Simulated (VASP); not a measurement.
Wanted: the native input for a VASP 6.6.1 run.

```yaml
Task: single point
Functional: PBE
Potentials_or_basis: VASP PAW PBE potentials, release 64 (W_sv, Se)
Cutoff: 500 eV
k_mesh: 8 × 8 × 2
Occupations: gaussian, width 0.03 eV
Spin: collinear spin
Starting_moments: "[0.1, 0.1, 0.0, 0.0, 0.0, 0.0] μB"
Hubbard_terms: W d U = 6.2 eV
Dipole_correction: no
Further_INCAR_settings: ALGO = Normal; EDIFF = 1e-06; NBANDS = 39
```

The structure of WSe2 lies in POSCAR:

```
WSe2
1.0
    3.2820020000      0.0000000000      0.0000000000
   -1.6410010000      2.8422971100      0.0000000000
    0.0000000000      0.0000000000     12.9600000000
W Se
2 4
Direct
    0.3333333300      0.6666666700      0.2500000000
    0.6666666700      0.3333333300      0.7500000000
    0.3333333300      0.6666666700      0.6211000000
    0.6666666700      0.3333333300      0.1211000000
    0.3333333300      0.6666666700      0.8789000000
    0.6666666700      0.3333333300      0.3789000000
```

One way to write it, as run:

INCAR

```
SYSTEM = WSe2
PREC = Accurate ; ENCUT = 500
EDIFF = 1E-6 ; ISMEAR = 0
SIGMA = 0.03 ; LREAL = .False.
LASPH = .True. ; NELM = 200
ALGO = Normal ; ISIF = 2
LWAVE = .False. ; LCHARG = .True.
ISPIN = 2 ; MAGMOM = 0.1 0.1 0 0 0 0
LORBIT = 11 ; LMAXMIX = 4
LDAU = .True. ; LDAUTYPE = 2
LDAUL = 2 -1 ; LDAUU = 6.2 0
LDAUJ = 0 0 ; LDAUPRINT = 1
GGA = PE ; LELF = .True.
LVHAR = .True. ; NBANDS = 39
GGA_COMPAT = .False.
```

KPOINTS

```
regular mesh
0
Gamma
  8 8 2
  0 0 0
```

Potentials or basis: VASP PAW PBE potentials, release 64 (W_sv, Se).

Launch:

```bash
$ cat potpaw_PBE.64/W_sv/POTCAR potpaw_PBE.64/Se/POTCAR > POTCAR
$ mpirun -np 1 vasp_std > vasp.out
```

Results of the run:

- Pressure: 9.4 GPa
- Largest force: 0.875 eV/Å
- Band gap on the k mesh: 1.13 eV (least direct gap 1.85 eV)
- Net moment: 0.00 μB per cell
- Valence electrons inside the program's atomic spheres: W 11.84; Se 3.94

Caveat: the cell stands under pressure; spin-orbit coupling is left out, which moves the levels of the heavy elements; this functional lacks dispersion, which binds layers or chains, so the pressure and a relaxed spacing across them are unreliable.

Wall time 4.3 min on 1 thread of Oxide Virtual Turin-like Processor, on a shared host, peak memory 0.3 GiB.
